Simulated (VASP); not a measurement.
Set up this calculation in VASP 6.6.1, as the native input.

- Task: single point
- Functional: LDA
- Potentials or basis: VASP PAW LDA potentials, release 64 (Ti_sv, Si)
- Cutoff: 500 eV
- k mesh: 4 × 5 × 5
- Occupations: fermi-dirac, width 0.1 eV
- Spin: no spin polarisation
- Dipole correction: no
- Further INCAR settings: ALGO = Normal; EDIFF = 1e-06; NBANDS = 15

The structure of TiSi lies in POSCAR:

```
TiSi
1.0
    3.7989490000      0.0000000000      0.0000000000
    0.0000000000      1.8066970000      2.1394810000
    0.0000000000     -1.8066970000      2.1394810000
Ti Si
1 1
Direct
    0.0027480438      0.0171964972      0.0293468814
    0.5069570713      0.5430274906      0.5557584411
```

One way to write it, as run:

INCAR

```
SYSTEM = TiSi
PREC     = Accurate       ! precision mode
ENCUT    = 500            ! plane-wave cutoff, eV
EDIFF    = 1E-6           ! SCF threshold, eV
ISMEAR   = -1             ! smearing method
SIGMA    = 0.1            ! smearing width, eV
LREAL    = .False.        ! projectors in reciprocal space
LASPH    = .True.         ! aspherical terms in the spheres
NELM     = 120            ! most SCF steps
ALGO     = Normal         ! electronic algorithm
ISIF     = 2              ! what is computed and relaxed
LWAVE    = .False.        ! write WAVECAR
LCHARG   = .True.         ! write CHGCAR
LELF     = .True.         ! ELF
LVHAR    = .True.       
NBANDS   = 15             ! bands
GGA_COMPAT= .False.
```

KPOINTS

```
regular mesh
0
Gamma
  4 5 5
  0 0 0
```

Potentials or basis: VASP PAW LDA potentials, release 64 (Ti_sv, Si).

Command:

```console
$ cat potpaw_LDA.64/Ti_sv/POTCAR potpaw_LDA.64/Si/POTCAR > POTCAR
$ mpirun -np 1 vasp_std > vasp.out
```

Results of the run:

```
Pressure               : -7.3 GPa
Largest force          : 0.133 eV/Å
Band gap on the k mesh : zero (bands 8 and 9 overlap by 1.15 eV)
```

Caveat: the k points lie up to 0.46 Å⁻¹ apart, too coarse for converged energies and pressures of a metal.

Wall time 24 s on 1 thread of Intel Xeon 8481C, with other jobs on the host, peak memory 0.14 GiB.
